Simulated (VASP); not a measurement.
Wanted: the native input for a VASP 6.6.1 run.

| Property | Result |
| --- | --- |
| Task | single point |
| Functional | PBE |
| Potentials or basis | VASP PAW PBE potentials, release 64 (B, N) |
| Cutoff | 600 eV |
| k mesh | 12 × 12 × 4 |
| Occupations | gaussian, width 0.05 eV |
| Spin | no spin polarisation |
| Dipole correction | no |
| Further INCAR settings | ALGO = Normal; EDIFF = 1e-06; NBANDS = 16 |

The structure of BN lies in POSCAR:

```
BN
1.0
    2.4413919117      0.0000000000      0.0000000000
   -1.2206959559      2.1143074161      0.0000000000
    0.0000000000      0.0000000000      6.6612000000
B N
2 2
Direct
    0.3333333333      0.6666666667      0.2500000000
    0.6666666667      0.3333333333      0.7500000000
    0.3333333333      0.6666666667      0.7500000000
    0.6666666667      0.3333333333      0.2500000000
```

This cell differs from its parent crystal: strain -0.025 along x and y, +0.000 along z.

These files were run (other wordings do the same):

INCAR

```
PREC = Accurate ; ENCUT = 600
EDIFF = 1E-6 ; ISMEAR = 0
SIGMA = 0.05 ; LREAL = False
LASPH = True ; NELM = 120
ALGO = Normal ; ISIF = 2
LWAVE = False ; LCHARG = True
GGA = PE ; LELF = True
LVHAR = True ; NBANDS = 16
GGA_COMPAT = False
```

KPOINTS

```
regular mesh
0
Gamma
  12 12 4
```

Potentials or basis: VASP PAW PBE potentials, release 64 (B, N).

Command:

```bash
$ cat potpaw_PBE.64/B/POTCAR potpaw_PBE.64/N/POTCAR > POTCAR
$ mpirun -np 1 vasp_std > vasp.out
```

Results of the run:

* Pressure: 23.8 GPa
* Band gap on the k mesh: 4.40 eV (least direct gap 4.84 eV)

Caveat: the cell differs from its parent crystal (strain -0.025 along x and y, +0.000 along z); the stress differs along the axes, from 3 to 34 GPa; this functional lacks dispersion, which binds layers or chains, so the pressure and a relaxed spacing across them are unreliable.

It took 18 s on 1 thread of Intel Xeon 8481C, on a shared host, peak memory 0.17 GiB.
